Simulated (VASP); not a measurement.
# CdO5 (P-6m2) in VASP: notebook

Runs on CdO5. Level: PBE. Tasks: single point.

Everything below comes from runs of VASP 6.6.1. Logs are shortened: lines on timing, memory, paths and dates and some standing lists are left out, and cuts for length are marked.

## 1. The cell of the first run

The structure is hexagonal, space group P-6m2 (No. 187). Conventional cell: a = 3.787 Å, b = 3.787 Å, c = 7.551 Å, α = 90.00°, β = 90.00°, γ = 120.00°. Within 2.9 Å of Cd (site symmetry -6m2) lie 3 O at 2.19 Å. Within 1.6 Å of O (site symmetry 3m) lie 1 O at 1.22 Å. O (site symmetry 3m) has 1 O at 1.21 Å within 1.6 Å. O (site symmetry -6m2) has 3 Cd at 2.19 Å within 2.9 Å.

## 2. Single point, PBE

Input file INCAR:

```
SYSTEM = CdO5
PREC = Accurate
ENCUT = 600
EDIFF = 1E-6
ISMEAR = 0
SIGMA = 0.1
LREAL = .False.
LASPH = .True.
NELM = 120
ALGO = Normal
ISIF = 2
LWAVE = .False.
LCHARG = .False.
GGA = PE
NBANDS = 30
GGA_COMPAT = .False.
```

Input file KPOINTS:

```
Automatic mesh
0
Gamma
  6 6 2
  0 0 0
```

Input file POSCAR:

```
CdO5
1.0
    3.7865977315      0.0000000000      0.0000000000
   -1.8932988657      3.2792898293      0.0000000000
    0.0000000000      0.0000000000      7.5513845063
Cd O
1 5
Direct
    0.0000000000      0.0000000000      0.0000000000
    0.0000000000      0.0000000000      0.5805205827
    0.0000000000      0.0000000000      0.4194794173
    0.6666666667      0.3333333333      0.5803791764
    0.6666666667      0.3333333333      0.4196208236
    0.3333333333      0.6666666667      0.0000000000
```

Potentials or basis: VASP PAW PBE potentials, release 64 (Cd, O).

The run is started by

```bash
$ cat potpaw_PBE.64/Cd/POTCAR potpaw_PBE.64/O/POTCAR > POTCAR
$ mpirun -np 1 vasp_std > vasp.out
```

OUTCAR:

```text
SYSTEM = CdO5
   PREC = Accurate
   ENCUT = 600
   EDIFF = 1E-6
   ISMEAR = 0
   LREAL = .False.
   LASPH = .True.
   NELM = 120
   ISIF = 2
   GGA = PE

 ion  position               nearest neighbor table
   1  0.000  0.000  0.000-   6 2.19   6 2.19   6 2.19
   2  0.000  0.000  0.581-   3 1.22
   3  0.000  0.000  0.419-   2 1.22
   4  0.667  0.333  0.580-   5 1.21
   5  0.667  0.333  0.420-   4 1.21
   6  0.333  0.667  0.000-   1 2.19   1 2.19   1 2.19

  LATTYP: Found a hexagonal cell.
 ALAT       =     3.7865977315
 C/A-ratio  =     1.9942399594

  Lattice vectors:

 A1 = (   3.7865977315,   0.0000000000,   0.0000000000)
 A2 = (  -1.8932988657,   3.2792898293,   0.0000000000)
 A3 = (   0.0000000000,   0.0000000000,   7.5513845063)

Analysis of symmetry for initial positions (statically):
=====================================================================
 Subroutine PRICEL returns:
 Original cell was already a primitive cell.

 Routine SETGRP: Setting up the symmetry group for a
 hexagonal supercell.

 Subroutine GETGRP returns: Found 12 space group operations
 (whereof 12 operations were pure point group operations)
 out of a pool of 24 trial point group operations.

The static configuration has the point symmetry D_3h.

Analysis of symmetry for dynamics (positions and initial velocities):
=====================================================================
 Subroutine PRICEL returns:
 Original cell was already a primitive cell.

 Routine SETGRP: Setting up the symmetry group for a
 hexagonal supercell.

 Subroutine GETGRP returns: Found 12 space group operations
 (whereof 12 operations were pure point group operations)
 out of a pool of 24 trial point group operations.

The dynamic configuration has the point symmetry D_3h.

 Subroutine INISYM returns: Found 12 space group operations
 (whereof 12 operations are pure point group operations),
 and found     1 'primitive' translations

----------------------------------------------------------------------------------------

                                     Primitive cell

  volume of cell :      93.7682

  direct lattice vectors                    reciprocal lattice vectors
     3.786597732  0.000000000  0.000000000     0.264089315  0.152472037  0.000000000
    -1.893298866  3.279289829  0.000000000     0.000000000  0.304944074  0.000000000
     0.000000000  0.000000000  7.551384506     0.000000000  0.000000000  0.132426047
[... 82 lines left out ...]
   LREAL  =      F    real-space projection
   EDIFFG = 0.1E-04   stopping-criterion for IOM
   NSW    =      0    number of steps for IOM
   IBRION =     -1    ionic relax: 0-MD 1-quasi-New 2-CG
   NFREE  =      0    steps in history (QN), initial steepest desc. (CG)
   ISIF   =      2    stress and relaxation
   ISYM   =      2    0-nonsym 1-usesym 2-fastsym
   POTIM  = 0.5000    time-step for ionic-motion
   TEBEG  =    0.0;   TEEND  =   0.0 temperature during run
   PSTRESS=    0.0 pullay stress
   NELECT =      42.0000    total number of electrons
   NUPDOWN=      -1.0000    fix difference up-down
   EMIN   =  10.00;   EMAX   =-10.00  energy-range for DOS
   EFERMI =   0.00;   METHOD = LEGACY
   ISMEAR =     0;   SIGMA  =   0.10  broadening in eV -4-tet -1-fermi 0-gaus
   EFERMI_NEDOS =   21; number of points for ismear=-14 and -15
   IALGO  =     38    algorithm
   IMIX   =      4    mixing-type and parameters
     AMIX     =   0.40;   BMIX     =  1.00
     AMIX_MAG =   1.60;   BMIX_MAG =  1.00
  volume/ion in A,a.u.               =      15.63       105.46
  Fermi-wavevector in a.u.,A,eV,Ry     =   1.252582  2.367036 21.347010  1.568961
  Thomas-Fermi vector in A             =   2.386475
   LORBIT       =      0    0 simple, 1 ext, 2 COOP (PROOUT), +10 PAW based schemes
   GGA     = PE    functional components
   LHFCALC =     F    Hartree Fock is set to
   AEXX    =    0.0000 exact exchange contribution
   IVDW    =     0    specifies the selected vdW correction
   LEPSILON=     F    determine dielectric tensor
   LRPA    =     F    only Hartree local field effects (RPA)
 non-spin polarized calculation
 Gauss-broadening in eV      SIGMA  =   0.10
  energy-cutoff  :      600.00
  volume of cell :       93.77
 maximum number of plane-waves:      3162
   NGX = 15   NGY = 15   NGZ = 31

 number of electron      42.0000015 magnetization

 Free energy of the ion-electron system (eV)
  ---------------------------------------------------
  ext. energy  EPLUGINS =         0.00000000
  ---------------------------------------------------
  free energy    TOTEN  =       -26.62663179 eV

  energy without entropy =      -26.61869858  energy(sigma->0) =      -26.62266519

 E-fermi :  -0.5262     XC(G=0):  -8.5872

 val. band max:       -0.5712750108   @ k =   0.3333   0.3333   0.5000
 cond. band min:      -0.5168807180   @ k =   0.0000   0.0000   0.5000
 fundamental gap:      0.0543942928
 Fermi energy:        -0.5262285535

 k-point     1 :       0.0000    0.0000    0.0000
  band No.  band energies     occupation
      1     -28.4576      2.00000
      2     -26.5300      2.00000
      3     -16.5444      2.00000
      4     -16.0542      2.00000
      5     -13.3868      2.00000
      6      -9.2195      2.00000
[... 451 lines left out ...]
     29       9.2510      0.00000
     30       9.6120      0.00000

------------------------ aborting loop because EDIFF is reached ----------------------------------------

  FORCE on cell =-STRESS in cart. coord.  units (eV):
  Direction    XX          YY          ZZ          XY          YZ          ZX
  --------------------------------------------------------------------------------------
  -------------------------------------------------------------------------------------
  Total        0.0278254      0.0278254      3.1376957      0.0000000      0.0000000      0.0000000
  in kB        0.4754409      0.4754409     53.6124738      0.0000000      0.0000000      0.0000000
  external PRESSURE =      18.1877852 kB  Pullay stress =       0.0000000 kB

 VOLUME and BASIS-vectors are now :
 -----------------------------------------------------------------------------
  energy-cutoff  :      600.00
  volume of cell :       93.77
      direct lattice vectors                 reciprocal lattice vectors
     3.786597732  0.000000000  0.000000000     0.264089315  0.152472037  0.000000000
    -1.893298866  3.279289829  0.000000000     0.000000000  0.304944074  0.000000000
     0.000000000  0.000000000  7.551384506     0.000000000  0.000000000  0.132426047

 POSITION                                       TOTAL-FORCE (eV/Angst)
 -----------------------------------------------------------------------------------
      0.00000      0.00000      0.00000         0.000000      0.000000      0.000000
      0.00000      0.00000      4.38373        -0.000000      0.000000      1.163734
      0.00000      0.00000      3.16765        -0.000000      0.000000     -1.163734
      1.89330      1.09310      4.38267         0.000000     -0.000000      1.180380
      1.89330      1.09310      3.16872        -0.000000     -0.000000     -1.180380
     -0.00000      2.18619      0.00000         0.000000      0.000000      0.000000
 -----------------------------------------------------------------------------------
    total drift:                               -0.000001      0.000000      0.000000

  FREE ENERGIE OF THE ION-ELECTRON SYSTEM (eV)
  ---------------------------------------------------
  free  energy   TOTEN  =       -26.6266317886 eV

  energy  without entropy=      -26.6186985818  energy(sigma->0) =      -26.62266519
```

OSZICAR:

```text
N       E                     dE             d eps       ncg     rms          rms(c)
DAV:   1     0.344944943238E+03    0.34494E+03   -0.24807E+04   848   0.149E+03
DAV:   2    -0.401573895047E+01   -0.34896E+03   -0.33390E+03   992   0.353E+02
DAV:   3    -0.295503363335E+02   -0.25535E+02   -0.25309E+02  1004   0.101E+02
DAV:   4    -0.298549163507E+02   -0.30458E+00   -0.30402E+00   946   0.112E+01
DAV:   5    -0.298588406226E+02   -0.39243E-02   -0.39164E-02   982   0.117E+00    0.129E+01
DAV:   6    -0.270659762635E+02    0.27929E+01   -0.12663E+01  1202   0.266E+01    0.949E+00
DAV:   7    -0.269181572578E+02    0.14782E+00   -0.78702E+00   982   0.100E+01    0.564E+00
DAV:   8    -0.267378950885E+02    0.18026E+00   -0.10414E+00   998   0.494E+00    0.358E+00
DAV:   9    -0.268163659277E+02   -0.78471E-01   -0.35272E+00  1146   0.527E+00    0.451E+00
DAV:  10    -0.266301207578E+02    0.18625E+00   -0.10368E+00   948   0.331E+00    0.915E-01
DAV:  11    -0.266273555374E+02    0.27652E-02   -0.44408E-02   936   0.131E+00    0.248E-01
DAV:  12    -0.266268650162E+02    0.49052E-03   -0.70036E-03  1024   0.515E-01    0.211E-01
DAV:  13    -0.266266038290E+02    0.26119E-03   -0.33052E-03   938   0.249E-01    0.595E-02
DAV:  14    -0.266266526346E+02   -0.48806E-04   -0.53014E-04   942   0.123E-01    0.587E-02
DAV:  15    -0.266266445897E+02    0.80450E-05   -0.48272E-04  1172   0.810E-02    0.403E-02
DAV:  16    -0.266266318133E+02    0.12776E-04   -0.95127E-05   980   0.363E-02    0.433E-03
DAV:  17    -0.266266317886E+02    0.24718E-07   -0.20028E-06   754   0.102E-02
   1 F= -.26626632E+02 E0= -.26622665E+02  d E =-.793321E-02
```

stdout:

```text
POSCAR found type information on POSCAR CdO
 POSCAR found :  2 types and       6 ions
 scaLAPACK will be used
 LDA part: xc-table for (Slater+PW92), standard interpolation
 POSCAR, INCAR and KPOINTS ok, starting setup
 FFT: planning ... GRIDC
 FFT: planning ... GRID_SOFT
 FFT: planning ... GRID
 WAVECAR not read
 entering main loop
```

It took 53 s on 1 thread of Intel Xeon (Emerald Rapids), shared host; peak memory 0.23 GiB.

Results:

| Item | Value |
| --- | --- |
| Free energy | -26.6266 eV |
| Pressure | 1.8 GPa |
| Largest force | 1.180 eV/Å |
| Band gap on the k mesh | zero (bands 21 and 22 overlap by 0.07 eV) |

Forces on the atoms (eV/Å):
```
Cd   0.000  0.000  0.000
O    0.000  0.000  1.164
O    0.000  0.000 -1.164
O    0.000  0.000  1.180
O    0.000  0.000 -1.180
O    0.000  0.000  0.000
```

Stress tensor (GPa, compression positive):
```
0.05 0.00 0.00
0.00 0.05 0.00
0.00 0.00 5.36
```

Levels at points of the mesh, in eV from the Fermi level:
| k point | band 17 | band 18 | band 19 | band 20 | band 21 | band 22 | band 23 | band 24 | band 25 | band 26 |
| --- | --- | --- | --- | --- | --- | --- | --- | --- | --- | --- |
| (0.00, 0.00, 0.00) | -1.54 | -1.54 | -1.13 | 0.01 | 0.01 | 1.12 | 1.12 | 1.21 | 5.17 | 8.29 |
| (0.50, 0.00, 0.00) | -2.96 | -1.99 | -1.25 | -1.18 | -0.22 | 0.84 | 1.70 | 4.91 | 5.85 | 6.79 |
| (0.00, 0.00, 0.50) | -1.54 | -1.54 | -1.05 | 0.01 | 0.01 | 0.98 | 1.12 | 1.12 | 6.18 | 7.97 |
| (0.50, 0.00, 0.50) | -3.02 | -2.00 | -1.23 | -1.15 | -0.27 | 0.85 | 1.70 | 4.76 | 6.44 | 6.71 |

Caveat: the k points lie up to 0.42 Å⁻¹ apart; the standard files for N, O and F lose accuracy on very short bonds; semilocal functionals underestimate gaps, and a narrow one can read as zero; forces of over 1 eV/Å act on the atoms, so gaps and moduli don't describe the material at rest.

(Continued in part 2 of 2.)

The gap in the log of VASP goes by the Fermi energy; the results here count the filled bands.